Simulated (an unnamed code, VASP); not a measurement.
## One calculation of GaMo, two programs

```
Ga Mo
1.0
     3.88191    0.00000    0.00000
    -1.94095    3.36183    0.00000
     0.00000    0.00000    5.22542
Ga Mo
2 2
Cartesian
  0.0000 0.0000 0.0000
  0.0000 0.0000 2.6127
  0.0000 2.2412 1.3064
  1.9410 1.1206 3.9191
```

Change from the starting cell: species swapped into the CuSn type (P6_3/mmc, No. 194).

Alike in both runs: functional PBE; k mesh 6 × 6 × 4; occupations gaussian, width 0.2 eV; no spin polarisation.

The unnamed code relaxed the structure, and its values are those at the end. VASP's run is a single point on that final structure, the one shown.

|  | VASP | unnamed code |
| --- | --- | --- |
| version | VASP 6.6.1 | unnamed code |
| potentials or method | VASP PAW PBE potentials, release 64 (Ga_d, Mo_sv) | scalar-relativistic, plane waves, PAW |
| plane-wave cutoff (eV) | 520 | 420 |
| valence electrons in the cell | 54 | 54 |

```tsv
	VASP	unnamed code	unnamed code less VASP
gap on the k mesh at the Fermi level (eV)	none	none	-
pressure (GPa)	0.3	-0.1	-0.42
```

A gap of «none» marks a metal or a gap that the smearing closes. With one functional, cell and mesh, what is left measures potentials, basis and numerics.

How long it took:

|  | unnamed code | VASP |
| --- | --- | --- |
| wall time | 27 s | not given |
| run on | 1 thread | 1 core |
| processor | Arm Neoverse N1 | Intel Xeon 6975P-C (Granite Rapids) |
| launch command | `dft run input.yaml --threads 1 --pin off --max-ram 2560MiB --backend cpu --events-out ev --progress --plain --runs-dir out` | `mpirun -np 1 vasp_std > vasp.out` |

Each time is that of a single run on a shared host, so it is rough. The unnamed code's time covers its whole relaxation, of 5 steps. The unnamed code was a development build. These times show the scale of the cost.
